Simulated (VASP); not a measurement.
# InO in VASP: a series of runs

The runs below take InO through single point, with PBE.

Everything below comes from runs of VASP 6.6.1. Logs are shortened: lines on timing, memory, paths and dates and some standing lists are left out, and cuts for length are marked.

### Step 1. The cell of the first run

The cell holds a slab with vacuum, 4 atoms: a = 3.730 Å, b = 3.730 Å, c = 16.512 Å, α = 90.00°, β = 90.00°, γ = 120.00°.

### Step 2. Single point, PBE (strain +0.080 along x and y, +0.040 along z)

INCAR reads:

```
PREC = Accurate
ENCUT = 520
EDIFF = 1E-7
ISMEAR = 0
SIGMA = 0.03
LREAL = False
LASPH = True
NELM = 60
ALGO = Normal
ISIF = 2
LWAVE = False
LCHARG = False
GGA = PE
NBANDS = 27
```

KPOINTS reads:

```
Automatic mesh
0
Gamma
  12 12 2
```

POSCAR reads:

```
InO
1.0
    3.7299029054      0.0000000000      0.0000000000
   -1.8649514527      3.2301906697      0.0000000000
    0.0000000000      0.0000000000     16.5121840000
In O
2 2
Direct
    0.6666666667      0.3333333333      0.5900210000
    0.6666666667      0.3333333333      0.4099790000
    0.0000000000      0.0000000000      0.6398670000
    0.0000000000      0.0000000000      0.3601330000
```

Potentials or basis: VASP PAW PBE potentials, release 64 (In_d, O).

Run with:

```console
$ cat potpaw_PBE.64/In_d/POTCAR potpaw_PBE.64/O/POTCAR > POTCAR
$ mpirun -np 1 vasp_std > vasp.out
```

OUTCAR:

```text
PREC = Accurate
   ENCUT = 520
   EDIFF = 1E-7
   ISMEAR = 0
   LREAL = False
   LASPH = True
   NELM = 60
   ISIF = 2
   GGA = PE

 ion  position               nearest neighbor table
   1  0.667  0.333  0.590-   3 2.31   3 2.31   3 2.31   2 2.97
   2  0.667  0.333  0.410-   4 2.31   4 2.31   4 2.31   1 2.97
   3  0.000  0.000  0.640-   1 2.31   1 2.31   1 2.31
   4  0.000  0.000  0.360-   2 2.31   2 2.31   2 2.31

  LATTYP: Found a hexagonal cell.
 ALAT       =     3.7299029054
 C/A-ratio  =     4.4269742186

  Lattice vectors:

 A1 = (   3.7299029054,   0.0000000000,   0.0000000000)
 A2 = (  -1.8649514527,   3.2301906697,   0.0000000000)
 A3 = (   0.0000000000,   0.0000000000,  16.5121840000)

Analysis of symmetry for initial positions (statically):
=====================================================================
 Subroutine PRICEL returns:
 Original cell was already a primitive cell.

 Routine SETGRP: Setting up the symmetry group for a
 hexagonal supercell.

 Subroutine GETGRP returns: Found 12 space group operations
 (whereof 12 operations were pure point group operations)
 out of a pool of 24 trial point group operations.

The static configuration has the point symmetry D_3h.

Analysis of symmetry for dynamics (positions and initial velocities):
=====================================================================
 Subroutine PRICEL returns:
 Original cell was already a primitive cell.

 Routine SETGRP: Setting up the symmetry group for a
 hexagonal supercell.

 Subroutine GETGRP returns: Found 12 space group operations
 (whereof 12 operations were pure point group operations)
 out of a pool of 24 trial point group operations.

The dynamic configuration has the point symmetry D_3h.

 Subroutine INISYM returns: Found 12 space group operations
 (whereof 12 operations are pure point group operations),
 and found     1 'primitive' translations

----------------------------------------------------------------------------------------

                                     Primitive cell

  volume of cell :     198.9437

  direct lattice vectors                    reciprocal lattice vectors
     3.729902905  0.000000000  0.000000000     0.268103494  0.154789624  0.000000000
    -1.864951453  3.230190670  0.000000000     0.000000000  0.309579248  0.000000000
     0.000000000  0.000000000 16.512184000     0.000000000  0.000000000  0.060561341

  length of vectors
     3.729902905  3.729902905 16.512184000     0.309579248  0.309579248  0.060561341

  position of ions in fractional coordinates (direct lattice)
     0.666666667  0.333333333  0.590021000
     0.666666667  0.333333333  0.409979000
     0.000000000  0.000000000  0.639867000
     0.000000000  0.000000000  0.360133000

  ion indices of the primitive-cell ions
   primitive index   ion index
                 1           1
                 2           2
                 3           3
                 4           4

----------------------------------------------------------------------------------------

 KPOINTS: Automatic mesh

Automatic generation of k-mesh.
 Grid dimensions read from file:
 generate k-points for:   12   12    2

 Generating k-lattice:

  Cartesian coordinates                     Fractional coordinates (reciprocal lattice)
     0.022341958  0.012899135  0.000000000     0.083333333  0.000000000  0.000000000
     0.000000000  0.025798271  0.000000000     0.000000000  0.083333333  0.000000000
     0.000000000  0.000000000  0.030280670     0.000000000  0.000000000  0.500000000

  Length of vectors
     0.025798271  0.025798271  0.030280670

  Shift w.r.t. Gamma in fractional coordinates (k-lattice)
     0.000000000  0.000000000  0.000000000

 Subroutine IBZKPT returns following result:
 ===========================================

 Found     38 irreducible k-points:

 Following reciprocal coordinates:
            Coordinates               Weight
  0.000000  0.000000  0.000000      1.000000
  0.083333 -0.000000  0.000000      6.000000
  0.166667 -0.000000  0.000000      6.000000
  0.250000 -0.000000  0.000000      6.000000
  0.333333  0.000000  0.000000      6.000000
  0.416667  0.000000  0.000000      6.000000
[... 16 lines left out ...]
  0.250000 -0.000000  0.500000      6.000000
  0.333333  0.000000  0.500000      6.000000
 [... further k-points ...]
   k-points           NKPTS =     38   k-points in BZ     NKDIM =     38   number of bands    NBANDS=     27
   number of dos      NEDOS =    301   number of ions     NIONS =      4
   total plane-waves  NPLWV =  98784
   dimension x,y,z NGX =    28 NGY =   28 NGZ =  126
   dimension x,y,z NGXF=    56 NGYF=   56 NGZF=  252
   ions per type =               2   2
   NGX,Y,Z   is equivalent  to a cutoff of  12.48, 12.48, 12.69 a.u.
   NGXF,Y,Z  is equivalent  to a cutoff of  24.96, 24.96, 25.37 a.u.
 SYSTEM =  unknown system
   PREC   = accura    normal or accurate (medium, high low for compatibility)
   ISTART =      0    job   : 0-new  1-cont  2-samecut
   ICHARG =      2    charge: 1-file 2-atom 10-const
   ISPIN  =      1    spin polarized calculation?
   LNONCOLLINEAR =      F non collinear calculations
   LSORBIT =      F    spin-orbit coupling
   LASPH  =      T    aspherical Exc in radial PAW
   ENCUT  =  520.0 eV  38.22 Ry    6.18 a.u.   6.94  6.94 30.70*2*pi/ulx,y,z
   NELM   =     60;   NELMIN=  2; NELMDL= -5     # of ELM steps
   EDIFF  = 0.1E-06   stopping-criterion for ELM
   LREAL  =      F    real-space projection
   EDIFFG = 0.1E-05   stopping-criterion for IOM
   NSW    =      0    number of steps for IOM
   IBRION =     -1    ionic relax: 0-MD 1-quasi-New 2-CG
   NFREE  =      0    steps in history (QN), initial steepest desc. (CG)
   ISIF   =      2    stress and relaxation
   ISYM   =      2    0-nonsym 1-usesym 2-fastsym
   POTIM  = 0.5000    time-step for ionic-motion
   TEBEG  =    0.0;   TEEND  =   0.0 temperature during run
   PSTRESS=    0.0 pullay stress
   NELECT =      38.0000    total number of electrons
   NUPDOWN=      -1.0000    fix difference up-down
   EMIN   =  10.00;   EMAX   =-10.00  energy-range for DOS
   EFERMI =   0.00;   METHOD = LEGACY
   ISMEAR =     0;   SIGMA  =   0.03  broadening in eV -4-tet -1-fermi 0-gaus
   EFERMI_NEDOS =   21; number of points for ismear=-14 and -15
   IALGO  =     38    algorithm
   IMIX   =      4    mixing-type and parameters
     AMIX     =   0.40;   BMIX     =  1.00
     AMIX_MAG =   1.60;   BMIX_MAG =  1.00
  volume/ion in A,a.u.               =      49.74       335.63
  Fermi-wavevector in a.u.,A,eV,Ry     =   0.942814  1.781660 12.094191  0.888898
  Thomas-Fermi vector in A             =   2.070460
   LORBIT       =      0    0 simple, 1 ext, 2 COOP (PROOUT), +10 PAW based schemes
   GGA     = PE    functional components
   LHFCALC =     F    Hartree Fock is set to
   AEXX    =    0.0000 exact exchange contribution
   IVDW    =     0    specifies the selected vdW correction
   LEPSILON=     F    determine dielectric tensor
   LRPA    =     F    only Hartree local field effects (RPA)
 non-spin polarized calculation
 Gauss-broadening in eV      SIGMA  =   0.03
  energy-cutoff  :      520.00
  volume of cell :      198.94
 maximum number of plane-waves:      5385
 NGX is ok and might be reduce to    28

 number of electron      38.0000004 magnetization

 Free energy of the ion-electron system (eV)
  ---------------------------------------------------
  ext. energy  EPLUGINS =         0.00000000
  ---------------------------------------------------
  free energy    TOTEN  =       -18.69513431 eV

  energy without entropy =      -18.69513427  energy(sigma->0) =      -18.69513429

 E-fermi :  -2.5481     XC(G=0):  -4.4331

 val. band max:       -2.6484885844   @ k =   0.1667   0.1667   0.5000
 cond. band min:      -2.4594412708   @ k =   0.0000   0.0000   0.5000
 fundamental gap:      0.1890473136
 Fermi energy:        -2.5480642035

 k-point     1 :       0.0000    0.0000    0.0000
  band No.  band energies     occupation
      1     -19.1390      2.00000
      2     -19.1276      2.00000
      3     -16.0591      2.00000
      4     -16.0089      2.00000
      5     -16.0089      2.00000
      6     -15.9718      2.00000
[... 19 lines left out ...]
     26       5.2791      0.00000
     27       5.6395      0.00000

 k-point     2 :       0.0833   -0.0000    0.0000
  band No.  band energies     occupation
      1     -19.1349      2.00000
      2     -19.1241      2.00000
      3     -16.0863      2.00000
      4     -16.0027      2.00000
      5     -15.9626      2.00000
      6     -15.9593      2.00000
[... 19 lines left out ...]
     26       5.3194      0.00000
     27       5.7357      0.00000

 k-point     3 :       0.1667   -0.0000    0.0000
  band No.  band energies     occupation
      1     -19.1248      2.00000
      2     -19.1153      2.00000
      3     -16.1082      2.00000
      4     -15.9903      2.00000
      5     -15.9416      2.00000
      6     -15.9379      2.00000
[... 19 lines left out ...]
     26       5.2757      0.00000
     27       5.7696      0.00000

 k-point     4 :       0.2500   -0.0000    0.0000
  band No.  band energies     occupation
      1     -19.1131      2.00000
      2     -19.1050      2.00000
      3     -16.1138      2.00000
      4     -15.9831      2.00000
      5     -15.9561      2.00000
      6     -15.9056      2.00000
[... 19 lines left out ...]
     26       4.8402      0.00000
     27       6.0960      0.00000
[... 516 lines left out ...]
      4     -15.9903      2.00000
      5     -15.9415      2.00000
      6     -15.9379      2.00000
[... 19 lines left out ...]
     26       5.0379      0.00000
     27       5.4480      0.00000

 k-point    23 :       0.2500   -0.0000    0.5000
  band No.  band energies     occupation
      1     -19.1130      2.00000
      2     -19.1050      2.00000
      3     -16.1138      2.00000
      4     -15.9831      2.00000
      5     -15.9561      2.00000
      6     -15.9056      2.00000
[... 19 lines left out ...]
     26       5.0406      0.00000
     27       5.4096      0.00000

 k-point    24 :       0.3333    0.0000    0.5000
  band No.  band energies     occupation
      1     -19.1037      2.00000
      2     -19.0968      2.00000
      3     -16.1103      2.00000
      4     -15.9827      2.00000
      5     -15.9696      2.00000
      6     -15.8819      2.00000
[... 19 lines left out ...]
     26       5.5817      0.00000
     27       5.9634      0.00000

 [... further k-points ...]
[... 5 lines left out ...]
  --------------------------------------------------------------------------------------
  -------------------------------------------------------------------------------------
  Total       -7.8573232     -7.8573232     -2.9989165      0.0000000      0.0000000      0.0000000
  in kB      -63.2783280    -63.2783280    -24.1515357      0.0000000      0.0000000      0.0000000
  external PRESSURE =     -50.2360639 kB  Pullay stress =       0.0000000 kB

 VOLUME and BASIS-vectors are now :
 -----------------------------------------------------------------------------
  energy-cutoff  :      520.00
  volume of cell :      198.94
      direct lattice vectors                 reciprocal lattice vectors
     3.729902905  0.000000000  0.000000000     0.268103494  0.154789624  0.000000000
    -1.864951453  3.230190670  0.000000000     0.000000000  0.309579248  0.000000000
     0.000000000  0.000000000 16.512184000     0.000000000  0.000000000  0.060561341

 POSITION                                       TOTAL-FORCE (eV/Angst)
 -----------------------------------------------------------------------------------
      1.86495      1.07673      9.74254        -0.000000     -0.000000      0.746364
      1.86495      1.07673      6.76965        -0.000000     -0.000000     -0.746364
      0.00000      0.00000     10.56560         0.000000      0.000000     -1.114911
      0.00000      0.00000      5.94658        -0.000000      0.000000      1.114911
 -----------------------------------------------------------------------------------
    total drift:                               -0.000001      0.000000      0.000000

  FREE ENERGIE OF THE ION-ELECTRON SYSTEM (eV)
  ---------------------------------------------------
  free  energy   TOTEN  =       -18.6951343120 eV

  energy  without entropy=      -18.6951342711  energy(sigma->0) =      -18.69513429
```

Run time: 2.5 min. Hardware: 1 thread of Intel Xeon 6975P-C (Granite Rapids), shared host; peak memory 0.39 GiB.

Results:

- Free energy: -18.6951 eV
- Largest force: 1.115 eV/Å
- Band gap on the k mesh: 0.19 eV (least direct gap 0.54 eV)

Forces on the atoms (eV/Å):
```
In   0.000  0.000  0.746
In   0.000  0.000 -0.746
O    0.000  0.000 -1.115
O    0.000  0.000  1.115
```

Levels at points of the mesh, in eV from the valence-band top:
| k point | band 16 | band 17 | band 18 | band 19 | band 20 | band 21 | band 22 | band 23 |
| --- | --- | --- | --- | --- | --- | --- | --- | --- |
| (0.00, 0.00, 0.00) | -1.31 | -1.29 | -1.29 | -0.35 | 0.19 | 2.93 | 6.24 | 6.47 |
| (0.50, 0.00, 0.00) | -1.89 | -1.87 | -1.28 | -0.14 | 2.35 | 3.01 | 5.05 | 5.83 |
| (0.00, 0.00, 0.50) | -1.31 | -1.29 | -1.29 | -0.35 | 0.19 | 2.93 | 6.11 | 6.87 |
| (0.50, 0.00, 0.50) | -1.89 | -1.87 | -1.28 | -0.14 | 2.35 | 3.01 | 5.05 | 5.83 |

Caveat: the cell differs from its parent crystal (strain +0.080 along x and y, +0.040 along z); there is no dipole correction, which matters where the two faces differ; spin-orbit coupling is left out, which moves the levels of the heavy elements.

### Step 3. Single point, PBE (strain +0.080 along x and y, +0.080 along z)

INCAR reads:

```
SYSTEM = InO
ALGO = Normal ; EDIFF = 1E-7
ENCUT = 520 ; GGA = PE
ISIF = 2 ; ISMEAR = 0
LASPH = .True. ; LCHARG = .False.
LREAL = .False. ; LWAVE = .False.
NBANDS = 27 ; NELM = 80
PREC = Accurate ; SIGMA = 0.03
```

KPOINTS reads:

```
k-points
0
Gamma
  12 12 2
  0 0 0
```

Edit POSCAR of step 2 so:

```diff
@@ -4,3 +4,3 @@
    -1.8649514527      3.2301906697      0.0000000000
-    0.0000000000      0.0000000000     16.5121840000
+    0.0000000000      0.0000000000     17.1472680000
 In O
```

Potentials or basis: VASP PAW PBE potentials, release 64 (In_d, O).

Run with:

```console
$ cat potpaw_PBE.64/In_d/POTCAR potpaw_PBE.64/O/POTCAR > POTCAR
$ mpirun -np 1 vasp_std > vasp.out
```

OUTCAR:

```text
SYSTEM = InO
   EDIFF = 1E-7
   ENCUT = 520
   GGA = PE
   ISIF = 2
   ISMEAR = 0
   LASPH = .True.
   LREAL = .False.
   NELM = 80
   PREC = Accurate

 ion  position               nearest neighbor table
   1  0.667  0.333  0.590-   3 2.32   3 2.32   3 2.32   2 3.09
   2  0.667  0.333  0.410-   4 2.32   4 2.32   4 2.32   1 3.09
   3  0.000  0.000  0.640-   1 2.32   1 2.32   1 2.32
   4  0.000  0.000  0.360-   2 2.32   2 2.32   2 2.32

  LATTYP: Found a hexagonal cell.
 ALAT       =     3.7299029054
 C/A-ratio  =     4.5972424578

  Lattice vectors:

 A1 = (   3.7299029054,   0.0000000000,   0.0000000000)
 A2 = (  -1.8649514527,   3.2301906697,   0.0000000000)
 A3 = (   0.0000000000,   0.0000000000,  17.1472680000)

Analysis of symmetry for initial positions (statically):
=====================================================================
 Subroutine PRICEL returns:
 Original cell was already a primitive cell.

 Routine SETGRP: Setting up the symmetry group for a
 hexagonal supercell.
[... 163 lines left out ...]

 Free energy of the ion-electron system (eV)
  ---------------------------------------------------
  ext. energy  EPLUGINS =         0.00000000
  ---------------------------------------------------
  free energy    TOTEN  =       -18.56037987 eV

  energy without entropy =      -18.56037984  energy(sigma->0) =      -18.56037986

 E-fermi :  -2.7415     XC(G=0):  -4.3098

 val. band max:       -2.8428903297   @ k =   0.2500   0.1667   0.5000
 cond. band min:      -2.6518465703   @ k =   0.0000   0.0000   0.5000
 fundamental gap:      0.1910437595
 Fermi energy:        -2.7414531619

 k-point     1 :       0.0000    0.0000    0.0000
  band No.  band energies     occupation
      1     -19.2878      2.00000
      2     -19.2798      2.00000
      3     -16.1989      2.00000
      4     -16.1861      2.00000
      5     -16.1861      2.00000
      6     -16.1613      2.00000
[... 709 lines left out ...]
     26       5.4149      0.00000
     27       5.7469      0.00000

 [... further k-points ...]
[... 5 lines left out ...]
  --------------------------------------------------------------------------------------
  -------------------------------------------------------------------------------------
  Total       -7.9774383     -7.9774383     -4.2398312      0.0000000      0.0000000     -0.0000000
  in kB      -61.8661962    -61.8661962    -32.8805088      0.0000000      0.0000000     -0.0000000
  external PRESSURE =     -52.2043004 kB  Pullay stress =       0.0000000 kB

 VOLUME and BASIS-vectors are now :
 -----------------------------------------------------------------------------
  energy-cutoff  :      520.00
  volume of cell :      206.60
      direct lattice vectors                 reciprocal lattice vectors
     3.729902905  0.000000000  0.000000000     0.268103494  0.154789624  0.000000000
    -1.864951453  3.230190670  0.000000000     0.000000000  0.309579248  0.000000000
     0.000000000  0.000000000 17.147268000     0.000000000  0.000000000  0.058318328

 POSITION                                       TOTAL-FORCE (eV/Angst)
 -----------------------------------------------------------------------------------
      1.86495      1.07673     10.11725         0.000000      0.000000      0.654946
      1.86495      1.07673      7.03002         0.000000     -0.000000     -0.654946
      0.00000      0.00000     10.97197        -0.000000     -0.000000     -1.292254
      0.00000      0.00000      6.17530        -0.000000      0.000000      1.292254
 -----------------------------------------------------------------------------------
    total drift:                               -0.000001      0.000001      0.000000

  FREE ENERGIE OF THE ION-ELECTRON SYSTEM (eV)
  ---------------------------------------------------
  free  energy   TOTEN  =       -18.5603798743 eV

  energy  without entropy=      -18.5603798408  energy(sigma->0) =      -18.56037986
```

OSZICAR:

```text
N       E                     dE             d eps       ncg     rms          rms(c)
DAV:   1     0.368259776795E+03    0.36826E+03   -0.17173E+04  2092   0.132E+03
DAV:   2     0.385681004136E+02   -0.32969E+03   -0.31803E+03  2310   0.345E+02
DAV:   3    -0.205704749554E+02   -0.59139E+02   -0.58005E+02  2776   0.160E+02
[... 15 lines left out ...]
DAV:  19    -0.185603785350E+02   -0.11026E-05   -0.30960E-08  1866   0.122E-03    0.603E-04
DAV:  20    -0.185603795007E+02   -0.96563E-06   -0.29399E-08  1554   0.961E-04    0.537E-04
DAV:  21    -0.185603797454E+02   -0.24476E-06   -0.87545E-09  1727   0.647E-04    0.501E-04
DAV:  22    -0.185603798482E+02   -0.10280E-06   -0.38423E-09  1520   0.610E-04    0.120E-04
DAV:  23    -0.185603798743E+02   -0.26077E-07   -0.19683E-09  1594   0.322E-04
   1 F= -.18560380E+02 E0= -.18560380E+02  d E =-.334805E-07
```

stdout:

```text
POSCAR found type information on POSCAR InO
 POSCAR found :  2 types and       4 ions
 scaLAPACK will be used
 LDA part: xc-table for (Slater+PW92), standard interpolation
 POSCAR, INCAR and KPOINTS ok, starting setup
 FFT: planning ... GRIDC
 FFT: planning ... GRID_SOFT
 FFT: planning ... GRID
 WAVECAR not read
 entering main loop
```

Wall time 2.7 min (1 thread of Intel Xeon 6975P-C (Granite Rapids), shared host); peak memory 0.4 GiB.

Results:

```
Free energy            : -18.5604 eV
Largest force          : 1.292 eV/Å
Band gap on the k mesh : 0.19 eV (least direct gap 0.53 eV)
```

Forces on the atoms (eV/Å):
```
In   0.000  0.000  0.655
In   0.000  0.000 -0.655
O    0.000  0.000 -1.292
O    0.000  0.000  1.292
```

Levels at points of the mesh, in eV from the valence-band top:
```csv
k point,band 15,band 16,band 17,band 18,band 19,band 20,band 21,band 22,band 23,band 24
"(0.00, 0.00, 0.00)",-1.27,-1.27,-1.25,-1.25,-0.33,0.19,2.85,6.13,6.57,7.65
"(0.50, 0.00, 0.00)",-1.88,-1.85,-1.82,-1.31,-0.10,2.36,2.82,4.82,5.81,7.20
"(0.00, 0.00, 0.50)",-1.27,-1.27,-1.25,-1.25,-0.33,0.19,2.85,6.06,6.90,7.11
"(0.50, 0.00, 0.50)",-1.88,-1.85,-1.82,-1.31,-0.10,2.36,2.82,4.82,5.81,7.20
```

Caveat: the cell differs from its parent crystal (strain +0.080 along x and y, +0.080 along z); there is no dipole correction, which matters where the two faces differ; spin-orbit coupling is left out, which moves the levels of the heavy elements.
